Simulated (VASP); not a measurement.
NaI: G0W0 quasiparticle levels with PBE

Crystal: NaI.

```
CELL_PARAMETERS angstrom
0.00000 3.54319 3.54319
3.54319 0.00000 3.54319
3.54319 3.54319 0.00000
ATOMIC_POSITIONS crystal
Na 0.00000 0.00000 0.00000
I 0.25000 0.25000 0.25000
```

```yaml
Program: VASP 6.6.1
Task: G0W0 quasiparticle levels
Functional: PBE
Potentials_or_basis: VASP PAW PBE potentials, release 64 (Na_sv_GW, I_GW)
Cutoff: 500 eV
k_mesh: 4 × 4 × 4
Occupations: gaussian, width 0.01 eV
Spin: no spin polarisation
Dipole_correction: no
GW_scheme: G0W0
GW_iterations: 1
Cutoff_of_the_response_function: 180
Frequency_points: 96
Empty_bands: 487
Further_INCAR_settings: ALGO = EVGW0; EDIFF = 1e-08; NBANDS = 495
```

```json
{
  "Quasiparticle gap": "6.24 eV",
  "Least direct quasiparticle gap": "6.24 eV",
  "Band gap of the starting levels on the mesh": "3.82 eV",
  "Least direct gap of the starting levels on the mesh": "3.82 eV"
}
```

It took 13 min on 1 thread of Intel(R) Xeon(R) 6975P-C (Granite Rapids), with other jobs on the host, peak memory 2.2 GiB.

Caveat: the k points lie up to 0.38 Å⁻¹ apart; bands, screening cutoff and mesh are small and nothing is extrapolated, so the quasiparticle values aren't converged; the structure was generated, so it needn't be the stable form of NaI; spin-orbit coupling is left out, which moves the levels of the heavy elements.
